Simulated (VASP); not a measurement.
Set up this calculation in VASP 6.6.1, as the native input.

| Item | Value |
| --- | --- |
| Task | single point |
| Functional | PBE |
| Potentials or basis | VASP PAW PBE potentials, release 64 (Pt) |
| Cutoff | 500 eV |
| k mesh | 15 × 15 × 15 |
| Occupations | fermi-dirac, width 0.05 eV |
| Spin | collinear spin |
| Starting moments | [0.194, 0.194] μB |
| Dipole correction | no |
| Further INCAR settings | ALGO = Normal; EDIFF = 1e-06; NBANDS = 21 |

The structure of Pt lies in POSCAR:

```
Pt
1.0
    0.0000000000      2.7669991574      2.7669991574
    2.7669991574      0.0000000000      2.7669991574
    2.7669991574      2.7669991574      0.0000000000
Pt
2
Direct
    0.1250000000      0.1250000000      0.1250000000
    0.8750000000      0.8750000000      0.8750000000
```

This isn't the form of Pt at room conditions, which is fcc.

One way to write it, as run:

INCAR

```
PREC = Accurate ; ENCUT = 500
EDIFF = 1E-6 ; ISMEAR = -1
SIGMA = 0.05 ; LREAL = False
LASPH = True ; NELM = 200
ALGO = Normal ; ISIF = 2
LWAVE = False ; LCHARG = False
ISPIN = 2 ; MAGMOM = 0.194 0.194
LORBIT = 11 ; LMAXMIX = 4
GGA = PE ; NBANDS = 21
GGA_COMPAT = False
```

KPOINTS

```
regular mesh
0
Gamma
  15 15 15
```

Potentials or basis: VASP PAW PBE potentials, release 64 (Pt).

Run with:

```console
$ cat potpaw_PBE.64/Pt/POTCAR > POTCAR
$ mpirun -np 1 vasp_std > vasp.out
```

It gave:

```
Pressure                                              : 19.9 GPa
Band gap on the k mesh                                : zero (filled and empty bands overlap)
Net moment                                            : 0.00 μB per cell
Valence electrons inside the program's atomic spheres : Pt 9.46
```

Caveat: the cell stands under pressure; spin-orbit coupling is left out, which moves the levels of the heavy elements.

Wall time 3.9 min on 1 thread of Oxide Virtual Turin-like Processor, with other jobs on the host, peak memory 0.25 GiB.
